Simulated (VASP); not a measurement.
Runs of VASP 6.6.1 on PtS2. The structure is trigonal, space group P-3m1 (No. 164). The conventional cell has a = 3.553 Å, b = 3.553 Å, c = 5.123 Å, α = 90.00°, β = 90.00°, γ = 120.00°. Pt (site symmetry -3m) has 6 S at 2.39 Å within 3.2 Å. S (site symmetry 3m) has 3 Pt at 2.39 Å and 3 S at 3.20 Å within 3.2 Å. 

| level | k mesh | smearing | gap on the mesh (eV) | pressure (GPa) | largest force (eV/Å) |
| --- | --- | --- | --- | --- | --- |
| PBE | 6 × 6 × 4 | gaussian 0.01 eV | 0.85 | 3.2 | 0.03 |
| PBE | 6 × 6 × 4 | methfessel-paxton 0.113 eV | 0.85 | 3.2 | 0.03 |
| PBE | 6 × 6 × 4 | gaussian 0.5 eV | 0.86 | 3.3 | 0.06 |
| PBE+D4 | 6 × 6 × 4 | gaussian 0.01 eV | 0.85 | -0.3 | 0.06 |
| PBE | 5 × 5 × 5 | gaussian 0.01 eV | (a) | (b) | 0.04 |

Alike in all rows: task single point; potentials or basis VASP PAW PBE potentials, release 64 (Pt, S); no spin polarisation; cell as given; cutoff (eV) 500.

Q: Fill in the values left out.

A: (a) 1.02; (b) 3.1.

Caveats: spin-orbit coupling is left out, which moves the levels of the heavy elements; the cell stands under pressure (at least some runs); so wide a smearing shifts energies and pressures (at least some runs).

A k mesh can miss the band edges, and the runs leave out spin-orbit coupling on Pt.

Wall time of the runs with 3 atoms in the input: PBE single point (4 runs), 18 to 31 s each; PBE+D4 single point, 26 s. They ran on one MPI rank of Intel Xeon 8481C. Launch command: `mpirun -np 1 vasp_std > vasp.out`. Each time covers all that its run computed. The hosts were shared, so the times are rough.
